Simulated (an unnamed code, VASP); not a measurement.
# One calculation of Ga, two programs

Contents of INCAR:

```
SYSTEM = Ga
ALGO = Normal
EDIFF = 1E-6
ENCUT = 520
GGA = PS
ISIF = 2
ISMEAR = -1
LASPH = .True.
LCHARG = .True.
LELF = .True.
LREAL = .False.
LVHAR = .True.
LWAVE = .False.
NBANDS = 34
NELM = 80
PREC = Accurate
SIGMA = 0.05
```

File KPOINTS:

```
k-points
0
Gamma
  6 6 5
  0 0 0
```

POSCAR

```
Ga
1.0
    2.3067300000     -3.9071100000      0.0000000000
    2.3067300000      3.9071100000      0.0000000000
    0.0000000000      0.0000000000      4.5240000000
Ga
4
Direct
    0.3451000000      0.6549000000      0.4190000000
    0.1549000000      0.8451000000      0.9190000000
    0.6549000000      0.3451000000      0.5810000000
    0.8451000000      0.1549000000      0.0810000000
```

File input.yaml:

```yaml
crystal:
  lattice:
    - [2.30673, -3.90711, 0.0]
    - [2.30673, 3.90711, 0.0]
    - [0.0, 0.0, 4.524]
  atoms:
    - { symbol: Ga, position: [0.3451, 0.6549, 0.419] }
    - { symbol: Ga, position: [0.1549, 0.8451, 0.919] }
    - { symbol: Ga, position: [0.6549, 0.3451, 0.581] }
    - { symbol: Ga, position: [0.8451, 0.1549, 0.081] }
hamiltonian:
  xc: pbesol
  pseudopotentials: { kind: paw }
kpoints:
  mp_grid: { grid: [6, 6, 5] }
scf:
  occupations: { method: fermi_dirac, width: 0.05 }
output:
  forces: true
  stress: true
  eigenvalues: true
```

Alike in both runs: task single point; functional PBEsol; k mesh 6 × 6 × 5; occupations fermi-dirac, width 0.05 eV; no spin polarisation.

|  | VASP | unnamed code |
| --- | --- | --- |
| version | VASP 6.6.1 | unnamed code |
| potentials or method | VASP PAW PBE potentials, release 64 (Ga_d) | unnamed-code PAW |
| plane-wave cutoff (eV) | 520 | 420 |
| valence electrons in the cell | 52 | 52 |

|  | VASP | unnamed code | unnamed code less VASP |
| --- | --- | --- | --- |
| gap on the k mesh at the Fermi level (eV) | none | none | - |
| pressure (GPa) | -3.2 | -3.3 | -0.09 |
| traceless stress, the component that is largest in VASP (GPa) | -0.84 | -0.83 | +0.009 |
| rms of the force components (eV/Å) | 0.031 | 0.033 | +0.0024 |

VASP's potentials were made for PBE, not for PBEsol. Atom by atom the forces differ by 0.002 eV/Å (rms over components). A gap of «none» marks a metal or a gap that the smearing closes. With one functional, cell and mesh, what is left measures potentials, basis and numerics.

How long it took:

- unnamed code: 3.6 s of wall time on 2 threads of an Arm Neoverse V1, started by `dft run input.yaml --threads 2 --pin off --max-ram 5632MiB --backend cpu --events-out ev --progress --plain --runs-dir out`.

Each run was timed once on a shared host, so it is rough. A time includes anything else that the run computed. The unnamed code was a development build.
